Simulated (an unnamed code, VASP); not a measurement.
Two plane-wave programs on Ga

```
Ga
1.0
    -1.39603    1.39603    2.29020
     1.39603   -1.39603    2.29020
     1.39603    1.39603   -2.29020
Ga
1
Direct
  0.00000 0.00000 0.00000
```

Alike in both runs: functional r2SCAN; k mesh 28 × 28 × 28; occupations gaussian, width 0.1 eV; no spin polarisation.

The unnamed code relaxed the structure, and its values are those at the end. VASP's run is a single point on that final structure, the one shown.

|  | VASP | unnamed code |
| --- | --- | --- |
| version | VASP 6.6.1 | unnamed code |
| potentials or method | VASP PAW PBE potentials, release 64 (Ga_d) | scalar-relativistic, plane waves, PAW |
| plane-wave cutoff (eV) | 550 | 500 |
| valence electrons in the cell | 13 | 13 |

|  | VASP | unnamed code | unnamed code less VASP |
| --- | --- | --- | --- |
| gap on the k mesh at the Fermi level (eV) | none | none | - |
| pressure (GPa) | 0.0 | 0.0 | +0.03 |

VASP's potentials were made for PBE, not for r2SCAN. A gap of «none» marks a metal or a gap that the smearing closes. The functional is the same, so the differences come from potentials, cutoffs and numerics.
